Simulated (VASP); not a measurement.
Input of a VASP 6.6.1 run:

INCAR

```
SYSTEM = Cs
PREC     = Accurate       ! precision mode
ENCUT    = 520            ! plane-wave cutoff, eV
EDIFF    = 1E-7           ! SCF threshold, eV
ISMEAR   = -1             ! smearing method
SIGMA    = 0.05           ! smearing width, eV
LREAL    = .FALSE.        ! projectors in reciprocal space
LASPH    = .TRUE.         ! aspherical terms in the spheres
NELM     = 80             ! most SCF steps
ALGO     = Normal         ! electronic algorithm
ISIF     = 2              ! what is computed and relaxed
LWAVE    = .FALSE.        ! write WAVECAR
LCHARG   = .FALSE.        ! write CHGCAR
GGA      = PE             ! functional
NBANDS   = 10             ! bands
```

KPOINTS

```
regular mesh
0
G
  3 3 3
  0 0 0
```

The input POSCAR:

```
Cs
1.0
    5.0212038749      0.0000000000      0.0000000000
    0.0000000000      5.0212038749      0.0000000000
    0.0000000000      0.0000000000      5.0212038749
Cs
1
Direct
    0.0000000000      0.0000000000      0.0000000000
```

Potentials or basis: VASP PAW PBE potentials, release 64 (Cs_sv).

Run with:

```console
$ cat potpaw_PBE.64/Cs_sv/POTCAR > POTCAR
$ mpirun -np 1 vasp_std > vasp.out
```

(1) Predict the band gap on the k mesh.

(2) Estimate the pressure.

## Answers

(1) zero (an odd number of electrons rules out a gap without spin polarisation).

(2) 0.0 GPa.

Caveat: the k points lie up to 0.42 Å⁻¹ apart, too coarse for converged energies and pressures of a metal; spin-orbit coupling is left out, which moves the levels of the heavy elements.

Time and hardware: the PBE single point behind this took 7.5 s of wall time on one MPI rank of Intel Xeon 8259CL. The host was shared with other jobs, which can slow a run.
